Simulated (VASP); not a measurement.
Input of a VASP 6.6.1 run:

The input INCAR:

```
PREC     = Accurate       # precision mode
ENCUT    = 520            # plane-wave cutoff, eV
EDIFF    = 1E-7           # SCF threshold, eV
ISMEAR   = 0              # smearing method
SIGMA    = 0.02           # smearing width, eV
LREAL    = False          # projectors in reciprocal space
LASPH    = True           # aspherical terms in the spheres
NELM     = 80             # most SCF steps
ALGO     = Normal         # electronic algorithm
ISIF     = 2              # what is computed and relaxed
LWAVE    = False          # write WAVECAR
LCHARG   = False          # write CHGCAR
GGA      = PE             # functional
NBANDS   = 26             # bands
```

KPOINTS

```
Automatic mesh
0
Gamma
  12 12 6
```

POSCAR

```
ZnO
1.0
    3.2125490960      0.0000000000      0.0000000000
   -1.6062745480      2.7821491280      0.0000000000
    0.0000000000      0.0000000000      5.1852623915
Zn O
2 2
Direct
    0.3333333333      0.6666666667      0.4999697864
    0.6666666667      0.3333333333     -0.0000302136
    0.6666666667      0.3333333333      0.3790402136
    0.3333333333      0.6666666667      0.8790402136
```

Potentials or basis: VASP PAW PBE potentials, release 64 (Zn, O).

Launch:

```bash
$ cat potpaw_PBE.64/Zn/POTCAR potpaw_PBE.64/O/POTCAR > POTCAR
$ mpirun -np 1 vasp_std > vasp.out
```

Predict the pressure.

10.3 GPa.

Predict the largest force.

0.004 eV/Å.

Estimate the band gap on the k mesh.

0.82 eV.

Forces on the atoms (eV/Å):
```
Zn   0.000  0.000  0.004
Zn   0.000  0.000  0.004
O    0.000  0.000 -0.004
O    0.000  0.000 -0.004
```

Caveat: the cell stands under pressure.

The PBE single point behind this (4 atoms in its input) needed 30 s of wall time on one MPI rank of Intel Xeon 6975P-C (Granite Rapids). The host was shared with other jobs.
